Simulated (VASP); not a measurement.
# HfS2 in VASP: single point with PBE+D3(BJ)

Aim: the single point of HfS2 with PBE+D3(BJ).

Everything below comes from runs of VASP 6.6.1. Logs are shortened: lines on timing, memory, paths and dates and some standing lists are left out, and cuts for length are marked.

## (1) The cell of the first run

The cell holds a slab with vacuum, 3 atoms: a = 3.618 Å, b = 3.618 Å, c = 28.369 Å, α = 90.00°, β = 90.00°, γ = 120.00°.

## (2) Single point, PBE+D3(BJ)

Input file INCAR:

```
  ALGO = Normal
  DIPOL = 0.5 0.5 0.699
  EDIFF = 1E-6
  ENCUT = 400
  GGA = PE
  GGA_COMPAT = False
  IDIPOL = 3
  ISIF = 2
  ISMEAR = 0
  IVDW = 12
  LASPH = True
  LCHARG = False
  LDIPOL = True
  LREAL = False
  LWAVE = False
  NBANDS = 18
  NELM = 120
  NELMDL = -8
  PREC = Accurate
  SIGMA = 0.04
```

Input file KPOINTS:

```
k-points
0
Gamma
  18 18 1
```

Input file POSCAR:

```
HfS2
1.0
    3.6178544370      0.0000000000      0.0000000000
   -1.8089272185      3.1331538496      0.0000000000
    0.0000000000      0.0000000000     28.3692385693
S Hf
2 1
Direct
    0.3333333333      0.6666666667      0.6469643549
    0.6666666667      0.3333333333      0.7503456048
    0.0000000000      0.0000000000      0.6995515254
```

Potentials or basis: VASP PAW PBE potentials, release 64 (S, Hf_pv).

The run is started by

```sh
$ cat potpaw_PBE.64/S/POTCAR potpaw_PBE.64/Hf_pv/POTCAR > POTCAR
$ mpirun -np 1 vasp_std > vasp.out
```

OUTCAR:

```text
EDIFF = 1E-6
   ENCUT = 400
   GGA = PE
   ISIF = 2
   ISMEAR = 0
   IVDW = 12
   LASPH = True
   LREAL = False
   NELM = 120
   NELMDL = -8
   PREC = Accurate
 IVDW          = 12

 ion  position               nearest neighbor table
   1  0.333  0.667  0.647-   3 2.57   3 2.57   3 2.57
   2  0.667  0.333  0.750-   3 2.54   3 2.54   3 2.54
   3  0.000  0.000  0.700-   2 2.54   2 2.54   2 2.54   1 2.57   1 2.57   1 2.57

  LATTYP: Found a hexagonal cell.
 ALAT       =     3.6178544370
 C/A-ratio  =     7.8414538405

  Lattice vectors:

 A1 = (   3.6178544370,   0.0000000000,   0.0000000000)
 A2 = (  -1.8089272185,   3.1331538496,   0.0000000000)
 A3 = (   0.0000000000,   0.0000000000,  28.3692385693)

Analysis of symmetry for initial positions (statically):
=====================================================================
 Subroutine PRICEL returns:
 Original cell was already a primitive cell.

 Routine SETGRP: Setting up the symmetry group for a
 hexagonal supercell.

 Subroutine GETGRP returns: Found  6 space group operations
 (whereof  6 operations were pure point group operations)
 out of a pool of 24 trial point group operations.

The static configuration has the point symmetry C_3v.

Analysis of symmetry for dynamics (positions and initial velocities):
=====================================================================
 Subroutine PRICEL returns:
 Original cell was already a primitive cell.

 Routine SETGRP: Setting up the symmetry group for a
 hexagonal supercell.

 Subroutine GETGRP returns: Found  6 space group operations
 (whereof  6 operations were pure point group operations)
 out of a pool of 24 trial point group operations.

The dynamic configuration has the point symmetry C_3v.

 Subroutine INISYM returns: Found  6 space group operations
 (whereof  6 operations are pure point group operations),
 and found     1 'primitive' translations

----------------------------------------------------------------------------------------

                                     Primitive cell

  volume of cell :     321.5737

  direct lattice vectors                    reciprocal lattice vectors
     3.617854437  0.000000000  0.000000000     0.276406919  0.159583609  0.000000000
    -1.808927219  3.133153850  0.000000000     0.000000000  0.319167219  0.000000000
     0.000000000  0.000000000 28.369238569     0.000000000  0.000000000  0.035249448

  length of vectors
     3.617854437  3.617854437 28.369238569     0.319167219  0.319167219  0.035249448

  position of ions in fractional coordinates (direct lattice)
[... 89 lines left out ...]
   POTIM  = 0.5000    time-step for ionic-motion
   TEBEG  =    0.0;   TEEND  =   0.0 temperature during run
   PSTRESS=    0.0 pullay stress
   NELECT =      22.0000    total number of electrons
   NUPDOWN=      -1.0000    fix difference up-down
   EMIN   =  10.00;   EMAX   =-10.00  energy-range for DOS
   EFERMI =   0.00;   METHOD = LEGACY
   ISMEAR =     0;   SIGMA  =   0.04  broadening in eV -4-tet -1-fermi 0-gaus
   EFERMI_NEDOS =   21; number of points for ismear=-14 and -15
   IALGO  =     38    algorithm
   IMIX   =      4    mixing-type and parameters
     AMIX     =   0.40;   BMIX     =  1.00
     AMIX_MAG =   1.60;   BMIX_MAG =  1.00
  volume/ion in A,a.u.               =     107.19       723.36
  Fermi-wavevector in a.u.,A,eV,Ry     =   0.669559  1.265283  6.099619  0.448309
  Thomas-Fermi vector in A             =   1.744811
   LORBIT       =      0    0 simple, 1 ext, 2 COOP (PROOUT), +10 PAW based schemes
   GGA     = PE    functional components
   LHFCALC =     F    Hartree Fock is set to
   AEXX    =    0.0000 exact exchange contribution
   IVDW    =    12    specifies the selected vdW correction
   LEPSILON=     F    determine dielectric tensor
   LRPA    =     F    only Hartree local field effects (RPA)
 non-spin polarized calculation
 Gauss-broadening in eV      SIGMA  =   0.04
  energy-cutoff  :      400.00
  volume of cell :      321.57
 maximum number of plane-waves:      5886
 NGX is ok and might be reduce to    24
   NGX = 11   NGY = 11   NGZ = 93

 number of electron      22.0000005 magnetization

 dipolmoment           0.000000      0.000000     -0.010465 electrons x Angstroem

 Free energy of the ion-electron system (eV)
  ---------------------------------------------------
  ext. energy  EPLUGINS =         0.00000000
  ---------------------------------------------------
  free energy    TOTEN  =       -22.91209429 eV

  energy without entropy =      -22.91209429  energy(sigma->0) =      -22.91209429

 E-fermi :  -4.1600     XC(G=0):  -2.3676

 val. band max:       -4.3442381017   @ k =   0.0000   0.0000   0.0000
 cond. band min:      -3.1580401254   @ k =   0.5000  -0.0000   0.0000
 fundamental gap:      1.1861979763
 Fermi energy:        -4.1600342078

 k-point     1 :       0.0000    0.0000    0.0000
  band No.  band energies     occupation
      1     -35.0296      2.00000
      2     -34.9210      2.00000
      3     -34.9210      2.00000
      4     -17.1907      2.00000
      5     -15.8207      2.00000
      6      -8.4768      2.00000
[... 481 lines left out ...]
      5     -15.6137      2.00000
      6      -8.8687      2.00000
[... 10 lines left out ...]
     17       2.5833      0.00000
     18       2.9438      0.00000

 [... further k-points ...]

------------------------ aborting loop because EDIFF is reached ----------------------------------------

 vacuum level on the upper side and lower side of the slab       (xc-potential included)        -0.088         0.075

 Edisp (eV)   -0.68388

 E8    (eV) :    -0.3140

  FORCE on cell =-STRESS in cart. coord.  units (eV):
  Direction    XX          YY          ZZ          XY          YZ          ZX
  --------------------------------------------------------------------------------------
  -------------------------------------------------------------------------------------
  Total      -0.45177    -0.45177    -0.60034    -0.00000    -0.00000    -0.00000
  in kB      -2.25084    -2.25084    -2.99106    -0.00000    -0.00000    -0.00000
  external pressure =       -2.50 kB  Pullay stress =        0.00 kB

 VOLUME and BASIS-vectors are now :
 -----------------------------------------------------------------------------
  energy-cutoff  :      400.00
  volume of cell :      321.57
      direct lattice vectors                 reciprocal lattice vectors
     3.617854437  0.000000000  0.000000000     0.276406919  0.159583609  0.000000000
    -1.808927219  3.133153850  0.000000000     0.000000000  0.319167219  0.000000000
     0.000000000  0.000000000 28.369238569     0.000000000  0.000000000  0.035249448

 POSITION                                       TOTAL-FORCE (eV/Angst)
 -----------------------------------------------------------------------------------
     -0.00000      2.08877     18.35389         0.000000      0.000000      0.417295
      1.80893      1.04438     21.28673         0.000000      0.000000      0.033429
      0.00000      0.00000     19.84574         0.000000      0.000000     -0.450724
 -----------------------------------------------------------------------------------
    total drift:                                0.000000      0.000000     -0.000416

  FREE ENERGIE OF THE ION-ELECTRON SYSTEM (eV)
  ---------------------------------------------------
  free  energy   TOTEN  =       -23.5959743197 eV

  energy  without entropy=      -23.5959743197  energy(sigma->0) =      -23.59597432

 vacuum level on the upper side and lower side of the slab         1.894         2.061
```

OSZICAR:

```text
N       E                     dE             d eps       ncg     rms          rms(c)
DAV:   1     0.101111810461E+03    0.10111E+03   -0.83642E+03  1644   0.711E+02
DAV:   2    -0.114473959602E+02   -0.11256E+03   -0.10910E+03  1748   0.154E+02
DAV:   3    -0.245444004760E+02   -0.13097E+02   -0.13050E+02  1834   0.525E+01
[... 18 lines left out ...]
DAV:  22    -0.229120789925E+02   -0.32214E-04   -0.12036E-06  1448   0.291E-03    0.268E-03
DAV:  23    -0.229120833781E+02   -0.43855E-05   -0.51771E-08  1576   0.797E-04    0.256E-03
DAV:  24    -0.229120876123E+02   -0.42343E-05   -0.34710E-08  1498   0.628E-04    0.119E-03
DAV:  25    -0.229120933084E+02   -0.56960E-05   -0.17743E-07  1446   0.109E-03    0.741E-04
DAV:  26    -0.229120942901E+02   -0.98171E-06   -0.11269E-08  1572   0.344E-04
   1 F= -.23595974E+02 E0= -.23595974E+02  d E =-.858833E-13
```

Wall time 3.2 min (1 thread of Intel Xeon 8481C, shared host); peak memory 0.39 GiB.

What came out:

```
Free energy                : -23.5960 eV
Largest force              : 0.451 eV/Å
Band gap on the k mesh     : 1.19 eV (least direct gap 2.07 eV)
Dispersion energy per atom : -0.228 eV
```

Forces on the atoms (eV/Å):
```
S    0.000  0.000  0.417
S    0.000  0.000  0.033
Hf   0.000  0.000 -0.451
```

Caveat: spin-orbit coupling is left out, which moves the levels of the heavy elements.
